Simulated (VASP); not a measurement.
# NaI (R3m) in VASP: single point with r2SCAN

Aim: the single point of NaI with r2SCAN.

Program: VASP 6.6.1. These are calculated values, not measurements. Logs are shortened: lines on timing, memory, paths and dates and some standing lists are left out, and cuts for length are marked.

### Step 1. The cell of the first run

The structure is trigonal, space group R3m (No. 160). Conventional cell: a = 4.573 Å, b = 4.573 Å, c = 11.201 Å, α = 90.00°, β = 90.00°, γ = 120.00°. Within 4.2 Å of Na (site symmetry 3m) lie 6 I at 3.22 to 3.24 Å. I (site symmetry 3m) has 6 Na at 3.22 to 3.24 Å within 4.2 Å.

### Step 2. Single point, r2SCAN (-0.01, -0.01] A)

File POSCAR:

```
NaI
1.0
    0.0000000000      3.2333530289      3.2333530289
    3.2333530289      0.0000000000      3.2333530289
    3.2333530289      3.2333530289      0.0000000000
Na I
1 1
Direct
   -0.0015463823     -0.0015463823     -0.0015463823
    0.5000000000      0.5000000000      0.5000000000
```

File INCAR.step1:

```
SYSTEM = NaI
PREC     = Accurate       ! precision mode
ENCUT    = 550            ! plane-wave cutoff, eV
ISMEAR   = 0              ! smearing method
SIGMA    = 0.01           ! smearing width, eV
LREAL    = .False.        ! projectors in reciprocal space
LASPH    = .True.         ! aspherical terms in the spheres
NELM     = 120            ! most SCF steps
NBANDS   = 14             ! bands
GGA      = PE             ! functional
ALGO     = Normal         ! electronic algorithm
EDIFF    = 1E-5           ! SCF threshold, eV
LWAVE    = .True.         ! write WAVECAR
LCHARG   = .False.        ! write CHGCAR
GGA_COMPAT= .False.
```

File INCAR.step2:

```
SYSTEM = NaI
PREC     = Accurate       ! precision mode
ENCUT    = 550            ! plane-wave cutoff, eV
EDIFF    = 1E-6           ! SCF threshold, eV
ISMEAR   = 0              ! smearing method
SIGMA    = 0.01           ! smearing width, eV
LREAL    = .False.        ! projectors in reciprocal space
LASPH    = .True.         ! aspherical terms in the spheres
NELM     = 120            ! most SCF steps
ALGO     = Normal         ! electronic algorithm
ISIF     = 2              ! what is computed and relaxed
LWAVE    = .False.        ! write WAVECAR
LCHARG   = .True.         ! write CHGCAR
METAGGA  = R2SCAN         ! meta-GGA
LMIXTAU  = .True.       
LELF     = .True.         ! ELF
LVHAR    = .True.       
NBANDS   = 14             ! bands
ISTART   = 1            
GGA_COMPAT= .False.
```

File KPOINTS:

```
Automatic mesh
0
Gamma
  6 6 6
  0 0 0
```

Potentials or basis: VASP PAW PBE potentials, release 64 (Na_pv, I).

Started as:

```console
> cat potpaw_PBE.64/Na_pv/POTCAR potpaw_PBE.64/I/POTCAR > POTCAR
> cp INCAR.step1 INCAR
> mpirun -np 1 vasp_std > vasp.out
> cp INCAR.step2 INCAR
> mpirun -np 1 vasp_std > vasp.out
```

OUTCAR:

```text
SYSTEM = NaI
   PREC = Accurate
   ENCUT = 550
   EDIFF = 1E-6
   ISMEAR = 0
   LREAL = .False.
   LASPH = .True.
   NELM = 120
   ISIF = 2
   METAGGA = R2SCAN
   ISTART = 1

 ion  position               nearest neighbor table
   1  0.998  0.998  0.998-
   2  0.500  0.500  0.500-

  LATTYP: Found a face centered cubic cell.
 ALAT       =     6.4667060578

  Lattice vectors:

 A1 = (   0.0000000000,   3.2333530289,   3.2333530289)
 A2 = (   3.2333530289,   0.0000000000,   3.2333530289)
 A3 = (   3.2333530289,   3.2333530289,   0.0000000000)

Analysis of symmetry for initial positions (statically):
=====================================================================
 Subroutine PRICEL returns:
 Original cell was already a primitive cell.

 Routine SETGRP: Setting up the symmetry group for a
 face centered cubic supercell.

 Subroutine GETGRP returns: Found  6 space group operations
 (whereof  6 operations were pure point group operations)
 out of a pool of 48 trial point group operations.

The static configuration has the point symmetry C_3v.

Analysis of symmetry for dynamics (positions and initial velocities):
=====================================================================
 Subroutine PRICEL returns:
 Original cell was already a primitive cell.

 Routine SETGRP: Setting up the symmetry group for a
 face centered cubic supercell.

 Subroutine GETGRP returns: Found  6 space group operations
 (whereof  6 operations were pure point group operations)
 out of a pool of 48 trial point group operations.

The dynamic configuration has the point symmetry C_3v.

 Subroutine INISYM returns: Found  6 space group operations
 (whereof  6 operations are pure point group operations),
 and found     1 'primitive' translations

----------------------------------------------------------------------------------------

                                     Primitive cell

  volume of cell :      67.6066

  direct lattice vectors                    reciprocal lattice vectors
     0.000000000  3.233353029  3.233353029    -0.154638233  0.154638233  0.154638233
     3.233353029  0.000000000  3.233353029     0.154638233 -0.154638233  0.154638233
     3.233353029  3.233353029  0.000000000     0.154638233  0.154638233 -0.154638233

  length of vectors
     4.572651705  4.572651705  4.572651705     0.267841277  0.267841277  0.267841277

  position of ions in fractional coordinates (direct lattice)
     0.998453618  0.998453618  0.998453618
     0.500000000  0.500000000  0.500000000

  ion indices of the primitive-cell ions
   primitive index   ion index
                 1           1
                 2           2

----------------------------------------------------------------------------------------

 KPOINTS: Automatic mesh

Automatic generation of k-mesh.
 Grid dimensions read from file:
 generate k-points for:    6    6    6

 Generating k-lattice:

  Cartesian coordinates                     Fractional coordinates (reciprocal lattice)
    -0.025773039  0.025773039  0.025773039     0.166666667  0.000000000  0.000000000
     0.025773039 -0.025773039  0.025773039     0.000000000  0.166666667  0.000000000
     0.025773039  0.025773039 -0.025773039     0.000000000  0.000000000  0.166666667

  Length of vectors
     0.044640213  0.044640213  0.044640213

  Shift w.r.t. Gamma in fractional coordinates (k-lattice)
     0.000000000  0.000000000  0.000000000

 Subroutine IBZKPT returns following result:
 ===========================================

 Found     32 irreducible k-points:

 Following reciprocal coordinates:
            Coordinates               Weight
  0.000000  0.000000  0.000000      1.000000
  0.166667  0.000000  0.000000      6.000000
  0.166667  0.166667  0.166667      2.000000
  0.333333  0.000000  0.000000      6.000000
  0.333333  0.333333  0.333333      2.000000
  0.500000  0.000000  0.000000      3.000000
[... 16 lines left out ...]
  0.500000  0.166667  0.500000      6.000000
 -0.333333  0.333333  0.000000      6.000000
 [... further k-points ...]
   k-points           NKPTS =     32   k-points in BZ     NKDIM =     32   number of bands    NBANDS=     14
   number of dos      NEDOS =    301   number of ions     NIONS =      2
   total plane-waves  NPLWV =  46656
   dimension x,y,z NGX =    36 NGY =   36 NGZ =   36
   dimension x,y,z NGXF=    72 NGYF=   72 NGZF=   72
   ions per type =               1   1
   NGX,Y,Z   is equivalent  to a cutoff of  13.09, 13.09, 13.09 a.u.
   NGXF,Y,Z  is equivalent  to a cutoff of  26.18, 26.18, 26.18 a.u.
 SYSTEM =  NaI
   PREC   = accura    normal or accurate (medium, high low for compatibility)
   ISTART =      1    job   : 0-new  1-cont  2-samecut
   ICHARG =      0    charge: 1-file 2-atom 10-const
   ISPIN  =      1    spin polarized calculation?
   LNONCOLLINEAR =      F non collinear calculations
   LSORBIT =      F    spin-orbit coupling
   LASPH  =      T    aspherical Exc in radial PAW
   ENCUT  =  550.0 eV  40.42 Ry    6.36 a.u.   8.74  8.74  8.74*2*pi/ulx,y,z
   NELM   =    120;   NELMIN=  2; NELMDL=  0     # of ELM steps
   EDIFF  = 0.1E-05   stopping-criterion for ELM
   LREAL  =      F    real-space projection
   EDIFFG = 0.1E-04   stopping-criterion for IOM
   NSW    =      0    number of steps for IOM
   IBRION =     -1    ionic relax: 0-MD 1-quasi-New 2-CG
   NFREE  =      0    steps in history (QN), initial steepest desc. (CG)
   ISIF   =      2    stress and relaxation
   ISYM   =      2    0-nonsym 1-usesym 2-fastsym
   POTIM  = 0.5000    time-step for ionic-motion
   TEBEG  =    0.0;   TEEND  =   0.0 temperature during run
   PSTRESS=    0.0 pullay stress
   NELECT =      14.0000    total number of electrons
   NUPDOWN=      -1.0000    fix difference up-down
   EMIN   =  10.00;   EMAX   =-10.00  energy-range for DOS
   EFERMI =   0.00;   METHOD = LEGACY
   ISMEAR =     0;   SIGMA  =   0.01  broadening in eV -4-tet -1-fermi 0-gaus
   EFERMI_NEDOS =   21; number of points for ismear=-14 and -15
   IALGO  =     38    algorithm
   IMIX   =      4    mixing-type and parameters
     AMIX     =   0.40;   BMIX     =  1.00
     AMIX_MAG =   1.60;   BMIX_MAG =  1.00
  volume/ion in A,a.u.               =      33.80       228.12
  Fermi-wavevector in a.u.,A,eV,Ry     =   0.968548  1.830290 12.763419  0.938085
  Thomas-Fermi vector in A             =   2.098526
   LORBIT       =      0    0 simple, 1 ext, 2 COOP (PROOUT), +10 PAW based schemes
   METAGGA = R2SCAN    functional components
   LHFCALC =     F    Hartree Fock is set to
   AEXX    =    0.0000 exact exchange contribution
   IVDW    =     0    specifies the selected vdW correction
   LEPSILON=     F    determine dielectric tensor
   LRPA    =     F    only Hartree local field effects (RPA)
 non-spin polarized calculation
 Gauss-broadening in eV      SIGMA  =   0.01
  energy-cutoff  :      550.00
  volume of cell :       67.61
 maximum number of plane-waves:      2006
   NGX = 17   NGY = 17   NGZ = 17

 number of electron      13.9999997 magnetization

 Free energy of the ion-electron system (eV)
  ---------------------------------------------------
  ext. energy  EPLUGINS =         0.00000000
  ---------------------------------------------------
  free energy    TOTEN  =       -31.08644524 eV

  energy without entropy =      -31.08644524  energy(sigma->0) =      -31.08644524

 E-fermi :   0.5972     XC(G=0):  -8.0807

 val. band max:        0.4997552985   @ k =   0.0000   0.0000   0.0000
 cond. band min:       4.9469766156   @ k =   0.0000   0.0000   0.0000
 fundamental gap:      4.4472213170
 Fermi energy:         0.5972323477

 k-point     1 :       0.0000    0.0000    0.0000
  band No.  band energies     occupation
      1     -22.7484      2.00000
      2     -22.7484      2.00000
      3     -22.7481      2.00000
      4     -10.8532      2.00000
      5       0.4997      2.00000
      6       0.4997      2.00000
      7       0.4998      2.00000
      8       4.9470      0.00000
      9       8.9743      0.00000
     10       8.9743      0.00000
     11       8.9743      0.00000
     12      10.8311      0.00000
     13      10.8311      0.00000
     14      11.6179      0.00000

 k-point     2 :       0.1667    0.0000    0.0000
  band No.  band energies     occupation
      1     -22.7497      2.00000
      2     -22.7485      2.00000
      3     -22.7482      2.00000
      4     -10.7742      2.00000
      5      -0.2127      2.00000
      6       0.4199      2.00000
      7       0.4200      2.00000
      8       5.7288      0.00000
      9       8.5179      0.00000
     10       9.1935      0.00000
     11       9.1937      0.00000
     12      10.3810      0.00000
     13      10.3811      0.00000
     14      12.2245      0.00000

 k-point     3 :       0.1667    0.1667    0.1667
  band No.  band energies     occupation
      1     -22.7494      2.00000
      2     -22.7485      2.00000
      3     -22.7485      2.00000
      4     -10.7742      2.00000
      5      -0.2126      2.00000
      6       0.4199      2.00000
      7       0.4199      2.00000
      8       5.7286      0.00000
      9       8.5181      0.00000
     10       9.1936      0.00000
     11       9.1936      0.00000
     12      10.3812      0.00000
     13      10.3812      0.00000
     14      12.2237      0.00000
[... 324 lines left out ...]
 k-point    23 :       0.5000    0.1667    0.5000
  band No.  band energies     occupation
      1     -22.7517      2.00000
      2     -22.7502      2.00000
      3     -22.7497      2.00000
      4     -10.4547      2.00000
      5      -1.3020      2.00000
      6      -0.4800      2.00000
      7      -0.1576      2.00000
      8       6.2481      0.00000
      9       7.1893      0.00000
     10       9.8258      0.00000
     11      10.7694      0.00000
     12      12.2688      0.00000
     13      13.6802      0.00000
     14      14.5570      0.00000

 k-point    24 :      -0.3333    0.3333    0.0000
  band No.  band energies     occupation
      1     -22.7517      2.00000
      2     -22.7510      2.00000
      3     -22.7490      2.00000
      4     -10.4478      2.00000
      5      -1.0739      2.00000
      6      -0.9759      2.00000
      7      -0.0217      2.00000
      8       6.7342      0.00000
      9       8.3136      0.00000
     10       9.3168      0.00000
     11       9.9218      0.00000
     12      11.2990      0.00000
     13      11.9437      0.00000
     14      15.4235      0.00000

 [... further k-points ...]

------------------------ aborting loop because EDIFF is reached ----------------------------------------

  FORCE on cell =-STRESS in cart. coord.  units (eV):
  Direction    XX          YY          ZZ          XY          YZ          ZX
  --------------------------------------------------------------------------------------
  -------------------------------------------------------------------------------------
  Total       -0.0529049     -0.0529049     -0.0529049      0.0053220      0.0053220      0.0053220
  in kB       -1.2537680     -1.2537680     -1.2537680      0.1261238      0.1261238      0.1261238
  external PRESSURE =      -1.2537680 kB  Pullay stress =       0.0000000 kB

 VOLUME and BASIS-vectors are now :
 -----------------------------------------------------------------------------
  energy-cutoff  :      550.00
  volume of cell :       67.61
      direct lattice vectors                 reciprocal lattice vectors
     0.000000000  3.233353029  3.233353029    -0.154638233  0.154638233  0.154638233
     3.233353029  0.000000000  3.233353029     0.154638233 -0.154638233  0.154638233
     3.233353029  3.233353029  0.000000000     0.154638233  0.154638233 -0.154638233

 POSITION                                       TOTAL-FORCE (eV/Angst)
 -----------------------------------------------------------------------------------
      6.45671      6.45671      6.45671         0.008201      0.008201      0.008201
      3.23335      3.23335      3.23335        -0.008201     -0.008201     -0.008201
 -----------------------------------------------------------------------------------
    total drift:                               -0.002998     -0.002998     -0.002998

  FREE ENERGIE OF THE ION-ELECTRON SYSTEM (eV)
  ---------------------------------------------------
  free  energy   TOTEN  =       -31.0864452360 eV

  energy  without entropy=      -31.0864452360  energy(sigma->0) =      -31.08644524
```

Run time: 84 s. Hardware: 1 thread of Intel Xeon 8481C, shared host; peak memory 0.22 GiB.

What came out:

| Quantity | Value |
| --- | --- |
| Free energy | -31.0864 eV |
| Pressure | -0.1 GPa |
| Largest force | 0.014 eV/Å |
| Band gap on the k mesh | 4.45 eV |

Forces in eV/Å, atoms in the order of the input:
```
Na   0.008  0.008  0.008
I   -0.008 -0.008 -0.008
```

Levels at points of the mesh, in eV from the valence-band top:
```csv
k point,band 5,band 6,band 7,band 8,band 9,band 10
"(0.00, 0.00, 0.00)",0.00,0.00,0.00,4.45,8.47,8.47
"(0.50, 0.00, 0.00)",-2.20,-0.30,-0.30,5.69,8.07,8.07
"(0.50, 0.50, 0.50)",-2.20,-0.30,-0.30,5.69,8.07,8.07
"(0.50, 0.50, 0.00)",-1.94,-0.76,-0.76,5.23,6.02,10.75
```

Caveat: the cell differs from its parent crystal (-0.01, -0.01] A); the PAW data sets were made with another functional, which shifts forces and pressure a little; spin-orbit coupling is left out, which moves the levels of the heavy elements.
